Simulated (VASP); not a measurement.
A run of VASP 6.6.1 is set up as follows.

File INCAR:

```
PREC     = Accurate       # precision mode
ENCUT    = 520            # plane-wave cutoff, eV
EDIFF    = 1E-6           # SCF threshold, eV
ISMEAR   = 0              # smearing method
SIGMA    = 0.04           # smearing width, eV
LREAL    = F              # projectors in reciprocal space
LASPH    = T              # aspherical terms in the spheres
NELM     = 120            # most SCF steps
ALGO     = Normal         # electronic algorithm
ISIF     = 2              # what is computed and relaxed
LWAVE    = F              # write WAVECAR
LCHARG   = F              # write CHGCAR
LDIPOL   = T            
IDIPOL   = 3            
DIPOL    = 0.5 0.5 0.500
GGA      = PE             # functional
IVDW     = 12             # dispersion correction
NBANDS   = 21             # bands
GGA_COMPAT= F            
NELMDL   = -8
```

KPOINTS

```
regular mesh
0
Gamma
  12 12 1
```

Contents of POSCAR:

```
GaSiCN
1.0
    3.1488880277      0.0000000000      0.0000000000
   -1.5744440138      2.7270170256      0.0000000000
    0.0000000000      0.0000000000     18.2000000000
Ga N Si C
1 1 1 1
Direct
    0.3333333333      0.6666666667      0.3919716369
    0.6666666667      0.3333333333      0.3913083014
    0.3333333333      0.6666666667      0.6082126761
    0.6666666667      0.3333333333      0.6085073856
```

Potentials or basis: VASP PAW PBE potentials, release 64 (Ga_d, N, Si, C).

Run with:

```console
$ cat potpaw_PBE.64/Ga_d/POTCAR potpaw_PBE.64/N/POTCAR potpaw_PBE.64/Si/POTCAR potpaw_PBE.64/C/POTCAR > POTCAR
$ mpirun -np 1 vasp_std > vasp.out
```

Q: What does it give for the band gap on the k mesh?

A: 2.08 eV (least direct gap 2.11 eV).

Q: Estimate the dispersion energy per atom.

A: -0.141 eV.

Forces in eV/Å, atoms in the order of the input:
```
Ga   0.000  0.000  0.002
N    0.000  0.000 -0.002
Si   0.000  0.000  0.002
C    0.000  0.000 -0.002
```

The PBE+D3(BJ) single point behind this (4 atoms in its input) needed 3.4 min on one MPI rank of virtual AMD Turin. The host was shared with other jobs, which can slow a run.
